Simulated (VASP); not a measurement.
# Ti3Sn (P1) in VASP: single point with LDA

Aim: the single point of Ti3Sn with LDA.

Program: VASP 6.6.1. These are calculated values, not measurements. Logs are shortened: lines on timing, memory, paths and dates and some standing lists are left out, and cuts for length are marked.

### 1 The cell of the first run

The typed cell holds 4 atoms: a = 4.157 Å, b = 4.157 Å, c = 4.157 Å, α = 90.00°, β = 90.00°, γ = 90.00°.

### 2 Single point, LDA

INCAR reads:

```
PREC = Accurate
ENCUT = 520
EDIFF = 1E-7
ISMEAR = -1
SIGMA = 0.05
LREAL = F
LASPH = T
NELM = 100
ALGO = Normal
ISIF = 2
LWAVE = F
LCHARG = F
GGA = CA
NBANDS = 33
```

KPOINTS reads:

```
regular mesh
0
Gamma
  4 4 4
```

POSCAR reads:

```
Ti3Sn
1.0
    4.1569290000      0.0000000000      0.0000000000
    0.0000000000      4.1569290000      0.0000000000
    0.0000000000      0.0000000000      4.1569290000
Ti Sn
3 1
Direct
    0.4947497643      0.5122759553      0.0036679614
    0.4848598747     -0.0418757803      0.5153785659
    0.0189790253      0.4745036478      0.5276046033
   -0.0072391307      0.0443090654      0.0101342981
```

Potentials or basis: VASP PAW LDA potentials, release 64 (Ti_sv, Sn_d).

The run is started by

```
> cat potpaw_LDA.64/Ti_sv/POTCAR potpaw_LDA.64/Sn_d/POTCAR > POTCAR
> mpirun -np 1 vasp_std > vasp.out
```

OUTCAR:

```text
PREC = Accurate
   ENCUT = 520
   EDIFF = 1E-7
   ISMEAR = -1
   LREAL = F
   LASPH = T
   NELM = 100
   ISIF = 2
   GGA = CA

 ion  position               nearest neighbor table
   1  0.495  0.512  0.004-   2 2.75   3 2.80   2 2.82   4 2.84   4 2.85   4 3.03   4 3.04
   2  0.485  0.958  0.515-   1 2.75   3 2.79   1 2.82   3 2.89   4 2.92   4 2.95   4 2.97   4 3.00

   3  0.019  0.475  0.528-   4 2.69   2 2.79   4 2.80   1 2.80   2 2.89   4 3.11   4 3.20
   4  0.993  0.044  0.010-   3 2.69   3 2.80   1 2.84   1 2.85   2 2.92   2 2.95   2 2.97   2 3.00
                             1 3.03   1 3.04   3 3.11   3 3.20

  LATTYP: Found a simple cubic cell.
 ALAT       =     4.1569290000

  Lattice vectors:

 A1 = (   4.1569290000,   0.0000000000,   0.0000000000)
 A2 = (   0.0000000000,   4.1569290000,   0.0000000000)
 A3 = (   0.0000000000,   0.0000000000,   4.1569290000)

Analysis of symmetry for initial positions (statically):
=====================================================================
 Subroutine PRICEL returns:
 Original cell was already a primitive cell.

 Routine SETGRP: Setting up the symmetry group for a
 simple cubic supercell.

 Subroutine GETGRP returns: Found  1 space group operations
 (whereof  1 operations were pure point group operations)
 out of a pool of 48 trial point group operations.

The static configuration has the point symmetry C_1 .

Analysis of symmetry for dynamics (positions and initial velocities):
=====================================================================
 Subroutine PRICEL returns:
 Original cell was already a primitive cell.

 Routine SETGRP: Setting up the symmetry group for a
 simple cubic supercell.

 Subroutine GETGRP returns: Found  1 space group operations
 (whereof  1 operations were pure point group operations)
 out of a pool of 48 trial point group operations.

The dynamic configuration has the point symmetry C_1 .

 Subroutine INISYM returns: Found  1 space group operations
 (whereof  1 operations are pure point group operations),
 and found     1 'primitive' translations

----------------------------------------------------------------------------------------

                                     Primitive cell

  volume of cell :      71.8320

  direct lattice vectors                    reciprocal lattice vectors
     4.156929000  0.000000000  0.000000000     0.240562203  0.000000000  0.000000000
     0.000000000  4.156929000  0.000000000     0.000000000  0.240562203  0.000000000
     0.000000000  0.000000000  4.156929000     0.000000000  0.000000000  0.240562203

  length of vectors
     4.156929000  4.156929000  4.156929000     0.240562203  0.240562203  0.240562203

  position of ions in fractional coordinates (direct lattice)
     0.494749764  0.512275955  0.003667961
     0.484859875  0.958124220  0.515378566
     0.018979025  0.474503648  0.527604603
     0.992760869  0.044309065  0.010134298

  ion indices of the primitive-cell ions
   primitive index   ion index
                 1           1
                 2           2
                 3           3
                 4           4

----------------------------------------------------------------------------------------

 KPOINTS: regular mesh

Automatic generation of k-mesh.
 Grid dimensions read from file:
 generate k-points for:    4    4    4

 Generating k-lattice:

  Cartesian coordinates                     Fractional coordinates (reciprocal lattice)
     0.060140551  0.000000000  0.000000000     0.250000000  0.000000000  0.000000000
     0.000000000  0.060140551  0.000000000     0.000000000  0.250000000  0.000000000
     0.000000000  0.000000000  0.060140551     0.000000000  0.000000000  0.250000000

  Length of vectors
     0.060140551  0.060140551  0.060140551

  Shift w.r.t. Gamma in fractional coordinates (k-lattice)
     0.000000000  0.000000000  0.000000000

 Subroutine IBZKPT returns following result:
 ===========================================

 Found     36 irreducible k-points:

 Following reciprocal coordinates:
            Coordinates               Weight
  0.000000  0.000000  0.000000      1.000000
  0.250000  0.000000  0.000000      2.000000
  0.000000  0.250000  0.000000      2.000000
  0.000000  0.000000  0.250000      2.000000
  0.500000  0.000000  0.000000      1.000000
  0.000000  0.500000  0.000000      1.000000
[... 16 lines left out ...]
  0.250000  0.250000  0.250000      2.000000
 -0.250000  0.250000  0.250000      2.000000
 [... further k-points ...]
   k-points           NKPTS =     36   k-points in BZ     NKDIM =     36   number of bands    NBANDS=     33
   number of dos      NEDOS =    301   number of ions     NIONS =      4
   total plane-waves  NPLWV =  32768
   dimension x,y,z NGX =    32 NGY =   32 NGZ =   32
   dimension x,y,z NGXF=    64 NGYF=   64 NGZF=   64
   ions per type =               3   1
   NGX,Y,Z   is equivalent  to a cutoff of  12.80, 12.80, 12.80 a.u.
   NGXF,Y,Z  is equivalent  to a cutoff of  25.60, 25.60, 25.60 a.u.
 SYSTEM =  unknown system
   PREC   = accura    normal or accurate (medium, high low for compatibility)
   ISTART =      0    job   : 0-new  1-cont  2-samecut
   ICHARG =      2    charge: 1-file 2-atom 10-const
   ISPIN  =      1    spin polarized calculation?
   LNONCOLLINEAR =      F non collinear calculations
   LSORBIT =      F    spin-orbit coupling
   LASPH  =      T    aspherical Exc in radial PAW
   ENCUT  =  520.0 eV  38.22 Ry    6.18 a.u.   7.73  7.73  7.73*2*pi/ulx,y,z
   NELM   =    100;   NELMIN=  2; NELMDL= -5     # of ELM steps
   EDIFF  = 0.1E-06   stopping-criterion for ELM
   LREAL  =      F    real-space projection
   EDIFFG = 0.1E-05   stopping-criterion for IOM
   NSW    =      0    number of steps for IOM
   IBRION =     -1    ionic relax: 0-MD 1-quasi-New 2-CG
   NFREE  =      0    steps in history (QN), initial steepest desc. (CG)
   ISIF   =      2    stress and relaxation
   ISYM   =      2    0-nonsym 1-usesym 2-fastsym
   POTIM  = 0.5000    time-step for ionic-motion
   TEBEG  =    0.0;   TEEND  =   0.0 temperature during run
   PSTRESS=    0.0 pullay stress
   NELECT =      50.0000    total number of electrons
   NUPDOWN=      -1.0000    fix difference up-down
   EMIN   =  10.00;   EMAX   =-10.00  energy-range for DOS
   EFERMI =   0.00;   METHOD = LEGACY
   ISMEAR =    -1;   SIGMA  =   0.05  broadening in eV -4-tet -1-fermi 0-gaus
   EFERMI_NEDOS =   21; number of points for ismear=-14 and -15
   IALGO  =     38    algorithm
   IMIX   =      4    mixing-type and parameters
     AMIX     =   0.40;   BMIX     =  1.00
     AMIX_MAG =   1.60;   BMIX_MAG =  1.00
  volume/ion in A,a.u.               =      17.96       121.19
  Fermi-wavevector in a.u.,A,eV,Ry     =   1.450860  2.741728 28.640199  2.104995
  Thomas-Fermi vector in A             =   2.568424
   LORBIT       =      0    0 simple, 1 ext, 2 COOP (PROOUT), +10 PAW based schemes
   GGA     = CA    functional components
   LHFCALC =     F    Hartree Fock is set to
   AEXX    =    0.0000 exact exchange contribution
   IVDW    =     0    specifies the selected vdW correction
   LEPSILON=     F    determine dielectric tensor
   LRPA    =     F    only Hartree local field effects (RPA)
 non-spin polarized calculation
  energy-cutoff  :      520.00
  volume of cell :       71.83
 maximum number of plane-waves:      1956
 NGX is ok and might be reduce to    32
   NGX = 15   NGY = 15   NGZ = 15

 number of electron      50.0000007 magnetization

 Free energy of the ion-electron system (eV)
  ---------------------------------------------------
  ext. energy  EPLUGINS =         0.00000000
  ---------------------------------------------------
  free energy    TOTEN  =       -30.99998159 eV

  energy without entropy =      -30.95810832  energy(sigma->0) =      -30.97904496

 E-fermi :   9.1200     XC(G=0): -11.8793

 val. band max:        9.1149306507   @ k =   0.0000   0.2500   0.0000
 cond. band min:       9.1223205505   @ k =   0.5000   0.2500   0.5000
 fundamental gap:      0.0073898999
 Fermi energy:         9.1200054050

 k-point     1 :       0.0000    0.0000    0.0000
  band No.  band energies     occupation
      1     -46.9702      2.00000
      2     -46.8484      2.00000
      3     -46.8371      2.00000
      4     -23.8027      2.00000
      5     -23.7858      2.00000
      6     -23.7734      2.00000
[... 25 lines left out ...]
     32      11.9378      0.00000
     33      12.3151      0.00000

 k-point     2 :       0.2500    0.0000    0.0000
  band No.  band energies     occupation
      1     -46.9569      2.00000
      2     -46.8596      2.00000
      3     -46.8388      2.00000
      4     -23.7763      2.00000
      5     -23.7563      2.00000
      6     -23.7366      2.00000
[... 25 lines left out ...]
     32      11.7042      0.00000
     33      11.9508      0.00000

 k-point     3 :       0.0000    0.2500    0.0000
  band No.  band energies     occupation
      1     -46.9570      2.00000
      2     -46.8560      2.00000
      3     -46.8424      2.00000
      4     -23.7752      2.00000
      5     -23.7552      2.00000
      6     -23.7429      2.00000
[... 25 lines left out ...]
     32      11.7684      0.00000
     33      11.8853      0.00000

 k-point     4 :       0.0000    0.0000    0.2500
  band No.  band energies     occupation
      1     -46.9539      2.00000
      2     -46.8631      2.00000
      3     -46.8384      2.00000
      4     -23.7775      2.00000
      5     -23.7539      2.00000
      6     -23.7413      2.00000
[... 25 lines left out ...]
     32      11.7847      0.00000
     33      11.8892      0.00000

 k-point     5 :       0.5000    0.0000    0.0000
  band No.  band energies     occupation
      1     -46.9385      2.00000
      2     -46.8773      2.00000
      3     -46.8392      2.00000
      4     -23.7406      2.00000
      5     -23.7129      2.00000
      6     -23.6976      2.00000
[... 604 lines left out ...]
 k-point    22 :       0.5000    0.0000    0.5000
  band No.  band energies     occupation
      1     -46.9020      2.00000
      2     -46.8885      2.00000
      3     -46.8637      2.00000
      4     -23.8400      2.00000
      5     -23.7276      2.00000
      6     -23.6740      2.00000
[... 25 lines left out ...]
     32      10.8287      0.00000
     33      11.1922      0.00000

 k-point    23 :       0.2500    0.2500    0.2500
  band No.  band energies     occupation
      1     -46.9322      2.00000
      2     -46.8683      2.00000
      3     -46.8540      2.00000
      4     -23.8054      2.00000
      5     -23.7546      2.00000
      6     -23.7365      2.00000
[... 25 lines left out ...]
     32      11.3032      0.00000
     33      11.3803      0.00000

 k-point    24 :      -0.2500    0.2500    0.2500
  band No.  band energies     occupation
      1     -46.9321      2.00000
      2     -46.8703      2.00000
      3     -46.8522      2.00000
      4     -23.8213      2.00000
      5     -23.7460      2.00000
      6     -23.7392      2.00000
[... 25 lines left out ...]
     32      11.1744      0.00000
     33      11.4263      0.00000

 [... further k-points ...]

------------------------ aborting loop because EDIFF is reached ----------------------------------------

  FORCE on cell =-STRESS in cart. coord.  units (eV):
  Direction    XX          YY          ZZ          XY          YZ          ZX
  --------------------------------------------------------------------------------------
  -------------------------------------------------------------------------------------
  Total       -3.1261019     -2.2523359     -1.7315043      0.1949133     -0.6304688      0.0239434
  in kB      -69.7261821    -50.2372583    -38.6203608      4.3474457    -14.0623008      0.5340452
  external PRESSURE =     -52.8612671 kB  Pullay stress =       0.0000000 kB

 VOLUME and BASIS-vectors are now :
 -----------------------------------------------------------------------------
  energy-cutoff  :      520.00
  volume of cell :       71.83
      direct lattice vectors                 reciprocal lattice vectors
     4.156929000  0.000000000  0.000000000     0.240562203  0.000000000  0.000000000
     0.000000000  4.156929000  0.000000000     0.000000000  0.240562203  0.000000000
     0.000000000  0.000000000  4.156929000     0.000000000  0.000000000  0.240562203

 POSITION                                       TOTAL-FORCE (eV/Angst)
 -----------------------------------------------------------------------------------
      2.05664      2.12949      0.01525        -0.015053     -0.227488      0.261154
      2.01553      3.98285      2.14239         0.402002      0.914801     -0.031216
      0.07889      1.97248      2.19321        -0.430940      1.271621     -0.614090
      4.12684      0.18419      0.04213         0.043991     -1.958935      0.384152
 -----------------------------------------------------------------------------------
    total drift:                               -0.000064     -0.000044     -0.000302

  FREE ENERGIE OF THE ION-ELECTRON SYSTEM (eV)
  ---------------------------------------------------
  free  energy   TOTEN  =       -30.9999815934 eV

  energy  without entropy=      -30.9581083168  energy(sigma->0) =      -30.97904496
```

It took 74 s on 1 thread of Intel Xeon 8259CL, shared host; peak memory 0.2 GiB.

What came out:

| Item | Value |
| --- | --- |
| Free energy | -31.0000 eV |
| Pressure | -5.3 GPa |
| Largest force | 1.997 eV/Å |
| Band gap on the k mesh | zero (bands 25 and 26 overlap by 0.63 eV) |

Forces in eV/Å, atoms in the order of the input:
```
Ti  -0.015 -0.227  0.261
Ti   0.402  0.915 -0.031
Ti  -0.431  1.272 -0.614
Sn   0.044 -1.959  0.384
```

Stress tensor (GPa, compression positive):
```
-6.97  0.43  0.05
 0.43 -5.02 -1.41
 0.05 -1.41 -3.86
```

Caveat: the k points lie up to 0.38 Å⁻¹ apart, too coarse for converged energies and pressures of a metal; spin-orbit coupling is left out, which moves the levels of the heavy elements; forces of over 1 eV/Å act on the atoms, so gaps and moduli don't describe the material at rest.
